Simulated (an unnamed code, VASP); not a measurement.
One calculation of Li2O, two programs

INCAR

```
SYSTEM = Li2O
PREC = Accurate ; ENCUT = 650
EDIFF = 1E-8 ; ISMEAR = -1
SIGMA = 0.03 ; LREAL = .FALSE.
LASPH = .TRUE. ; NELM = 120
ALGO = Normal ; ISIF = 2
LWAVE = .FALSE. ; LCHARG = .FALSE.
GGA = PS ; LEFG = .TRUE.
NBANDS = 13 ; GGA_COMPAT = .FALSE.
```

The input KPOINTS:

```
Automatic mesh
0
G
  9 9 9
  0 0 0
```

File POSCAR:

```
Li2O
1.0
    0.0230950000      2.3210475000      2.3210475000
    2.3210475000      0.0230950000      2.3210475000
    2.3210475000      2.3210475000      0.0230950000
Li O
2 1
Direct
    0.2500000000      0.2500000000      0.2500000000
    0.7500000000      0.7500000000      0.7500000000
    0.0000000000      0.0000000000      0.0000000000
```

Input for the unnamed code:

```yaml
crystal:
  lattice:
    - [0.023095, 2.3210475, 2.3210475]
    - [2.3210475, 0.023095, 2.3210475]
    - [2.3210475, 2.3210475, 0.023095]
  atoms:
    - { symbol: Li, position: [0.25, 0.25, 0.25] }
    - { symbol: Li, position: [0.75, 0.75, 0.75] }
    - { symbol: O, position: [0.0, 0.0, 0.0] }
kpoints:
  mp_grid: { grid: [9, 9, 9] }
scf:
  occupations: { method: fermi_dirac, width: 0.03 }
hamiltonian:
  xc: pbesol
  pseudopotentials: { kind: all_electron, datasets: crystal }
output:
  forces: true
  stress: true
  eigenvalues: true
  efg: { contact_densities: true }
```

Change from the starting cell: equal xy, yz and zx shear strains of +1 %, crystal datasets.

Alike in both runs: task electric field gradients; functional PBEsol; k mesh 9 × 9 × 9; occupations fermi-dirac, width 0.03 eV; no spin polarisation.

```csv
,VASP,unnamed code
version,VASP 6.6.1,unnamed code
potentials or method,"VASP PAW PBE potentials, release 64 (Li_sv, O), cutoff 650 eV","all-electron PAW with datasets made for the crystal, scalar-relativistic"
```

```csv
,VASP,unnamed code,unnamed code less VASP
gap on the k mesh at the Fermi level (eV),4.91,4.92,+0.011
pressure (GPa),-2.2,-2.1,+0.08
"traceless stress, the component that is largest in VASP (GPa)",-0.54,-0.53,+0.015
size of Vzz on the site where it differs most (V/Å²),3.3,3.1,-0.15
```

VASP's potentials were made for PBE, not for PBEsol. The unnamed code ran all-electron here, and VASP with PAW potentials.

Time and hardware:

|  | unnamed code | VASP |
| --- | --- | --- |
| wall time | 9.2 s | not given |
| run on | 1 thread | 1 core |
| processor | Arm Neoverse V1 | Intel Xeon Platinum 8259CL (Skylake/Cascade Lake) |
| launch command | `dft run input.yaml --threads 1 --pin off --max-ram 4096MiB --backend cpu --events-out ev --progress --plain --runs-dir out` | `mpirun -np 1 vasp_std > vasp.out` |

Each run was timed once on a shared host, so it is rough. A run may also have computed things that aren't shown. The unnamed code was a development build. These times show the scale of the cost.
